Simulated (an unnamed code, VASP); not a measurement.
# Two plane-wave programs on CuO2

INCAR

```
PREC = Accurate
ENCUT = 520
EDIFF = 1E-7
ISMEAR = 0
SIGMA = 0.15
LREAL = False
LASPH = True
NELM = 60
ALGO = Normal
ISIF = 2
LWAVE = False
LCHARG = True
GGA = PS
LELF = True
LVHAR = True
NBANDS = 32
```

KPOINTS

```
regular mesh
0
Gamma
  18 18 12
```

POSCAR

```
CuO2
1.0
    1.4229345123     -4.8313618283      0.0000000000
    1.4229345123      4.8313618283      0.0000000000
    0.0000000000      0.0000000000      4.0133928144
Cu O
2 4
Direct
    0.8422513691      0.1577486309      0.2500000000
    0.1577486309      0.8422513691      0.7500000000
    0.4703282601      0.5296717399      0.2500000000
    0.5296717399      0.4703282601      0.7500000000
    0.2095729396      0.7904270604      0.2500000000
    0.7904270604      0.2095729396      0.7500000000
```

Input for the unnamed code:

```yaml
crystal:
  lattice:
    - [1.4229345123, -4.8313618283, 0.0]
    - [1.4229345123, 4.8313618283, 0.0]
    - [0.0, 0.0, 4.0133928144]
  atoms:
    - { symbol: Cu, position: [0.8422513691, 0.1577486309, 0.25] }
    - { symbol: Cu, position: [0.1577486309, 0.8422513691, 0.75] }
    - { symbol: O, position: [0.4703282601, 0.5296717399, 0.25] }
    - { symbol: O, position: [0.5296717399, 0.4703282601, 0.75] }
    - { symbol: O, position: [0.2095729396, 0.7904270604, 0.25] }
    - { symbol: O, position: [0.7904270604, 0.2095729396, 0.75] }
basis:
  ecutwfc: 420
kpoints:
  mp_grid: { grid: [18, 18, 12] }
hamiltonian:
  xc: pbesol
scf:
  occupations: { method: gaussian, width: 0.15 }
output:
  forces: true
  stress: true
  eigenvalues: true
```

Alike in both runs: task single point; functional PBEsol; k mesh 18 × 18 × 12; occupations gaussian, width 0.15 eV; no spin polarisation.

|  | VASP | unnamed code |
| --- | --- | --- |
| version | VASP 6.6.1 | unnamed code |
| potentials or method | VASP PAW PBE potentials, release 64 (Cu, O) | scalar-relativistic, plane waves, PAW |
| plane-wave cutoff (eV) | 520 | 420 |
| valence electrons in the cell | 46 | 62 |

The unnamed code gave:

| Quantity | Value |
| --- | --- |
| gap on the k mesh at the Fermi level (eV) | none |
| pressure (GPa) | 0.1 |
| traceless stress, the component that is largest in VASP (GPa) | -0.24 |
| rms of the force components (eV/Å) | 0.008 |

Problem. What did VASP give for the same quantities?

Solution. gap on the k mesh at the Fermi level (eV): none; pressure (GPa): 0.8; traceless stress, the component that is largest in VASP (GPa): -1.59; rms of the force components (eV/Å): 0.055.

VASP's potentials were made for PBE, not for PBEsol. Atom by atom the forces differ by 0.055 eV/Å (rms over components). A gap of «none» marks a metal or a gap that the smearing closes. With one functional, cell and mesh, what is left measures potentials, basis and numerics. VASP's potentials hold 46 valence electrons a cell and the unnamed code's 62, so a difference there can come from the potentials and not from the codes.

Time and hardware:

|  | unnamed code | VASP |
| --- | --- | --- |
| wall time | 43 s | not given |
| run on | 1 thread | 1 core |
| processor | Intel Xeon Platinum 8488C (Sapphire Rapids) | Intel Xeon 6975P-C (Granite Rapids) |
| launch command | `dft run input.yaml --threads 1 --pin off --max-ram 2560MiB --backend cpu --events-out ev --progress --plain --runs-dir out` | `mpirun -np 1 vasp_std > vasp.out` |

Each run was timed once on a host shared with other jobs, which can slow it. A run may also have computed things that aren't shown. The unnamed code was a development build.
